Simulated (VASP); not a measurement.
A run of VASP 6.6.1 is set up as follows.

The input INCAR:

```
SYSTEM = Hf
ALGO = Normal ; EDIFF = 1E-8
ENCUT = 400 ; GGA = PE
GGA_COMPAT = .FALSE. ; ISIF = 2
ISMEAR = -1 ; LASPH = .TRUE.
LCHARG = .FALSE. ; LEFG = .TRUE.
LREAL = .FALSE. ; LWAVE = .FALSE.
NBANDS = 17 ; NELM = 120
PREC = Accurate ; SIGMA = 0.05
```

KPOINTS

```
k-points
0
G
  13 13 7
  0 0 0
```

POSCAR

```
Hf
1.0
    3.1327645537      0.0000000000      0.0000000000
   -1.5663822769      2.7130536876      0.0000000000
    0.0000000000      0.0000000000      5.0578000000
Hf
2
Direct
    0.3333333333      0.6666666667      0.2500000000
    0.6666666667      0.3333333333      0.7500000000
```

Potentials or basis: VASP PAW PBE potentials, release 64 (Hf_pv).

The run is started by

```console
$ cat potpaw_PBE.64/Hf_pv/POTCAR > POTCAR
$ mpirun -np 1 vasp_std > vasp.out
```

(1) What does it give for the band gap on the k mesh?

(2) Predict the pressure.

Answers

(1) zero (bands 10 and 11 overlap by 1.60 eV).

(2) 4.9 GPa.

Caveat: the cell differs from its parent crystal (equal xx and yy strain of -2 %); the cell stands under pressure; without QUAD_EFG the Cq values of the log hold for a quadrupole moment of 1 mb, not for the nuclei; spin-orbit coupling is left out, which moves the levels of the heavy elements.

Timing: the VASP run behind this (2 atoms in its input) took 55 s of wall time on one MPI rank of AMD EPYC 7R43 (Zen 3). The host was shared with other jobs.
